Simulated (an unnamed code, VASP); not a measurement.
**One calculation of Yb, two programs**

File INCAR:

```
PREC     = Accurate       # precision mode
ENCUT    = 600            # plane-wave cutoff, eV
EDIFF    = 1E-6           # SCF threshold, eV
ISMEAR   = -1             # smearing method
SIGMA    = 0.1            # smearing width, eV
LREAL    = False          # projectors in reciprocal space
LASPH    = True           # aspherical terms in the spheres
NELM     = 200            # most SCF steps
ALGO     = Normal         # electronic algorithm
ISIF     = 2              # what is computed and relaxed
LWAVE    = False          # write WAVECAR
LCHARG   = True           # write CHGCAR
GGA      = PE             # functional
LELF     = True           # ELF
LVHAR    = True         
NBANDS   = 18             # bands
GGA_COMPAT= False        
LMAXMIX  = 6              # l up to which the mixer works
```

The input KPOINTS:

```
regular mesh
0
Gamma
  11 11 11
```

File POSCAR:

```
Yb
1.0
    0.0000000000      2.7431000000      2.7431000000
    2.7431000000      0.0000000000      2.7431000000
    2.7431000000      2.7431000000      0.0000000000
Yb
1
Direct
    0.0000000000      0.0000000000      0.0000000000
```

Input for the unnamed code:

```yaml
crystal:
  lattice:
    - [0.0, 2.7431, 2.7431]
    - [2.7431, 0.0, 2.7431]
    - [2.7431, 2.7431, 0.0]
  atoms:
    - { symbol: Yb, position: [0.0, 0.0, 0.0] }
basis:
  ecutwfc: 450.0
kpoints:
  mp_grid:
    grid: [11, 11, 11]
hamiltonian:
  xc: pbe
  pseudopotentials:
    kind: paw
scf:
  occupations:
    method: fermi_dirac
    width: 0.1
output:
  stress: true
```

Alike in both runs: task single point; functional PBE; k mesh 11 × 11 × 11; occupations fermi-dirac, width 0.1 eV; no spin polarisation.

|  | VASP | unnamed code |
| --- | --- | --- |
| version | VASP 6.6.1 | unnamed code |
| potentials or method | VASP PAW PBE potentials, release 64 (Yb), cutoff 600 eV | plane waves, PAW |
| valence electrons in the cell | 24 | 24 |

VASP gave:

| Quantity | Value |
| --- | --- |
| pressure (GPa) | -1.6 |

Q: Which values does the unnamed code return?

A: Pressure (GPa): -2.0.

Spin-orbit coupling is off throughout.
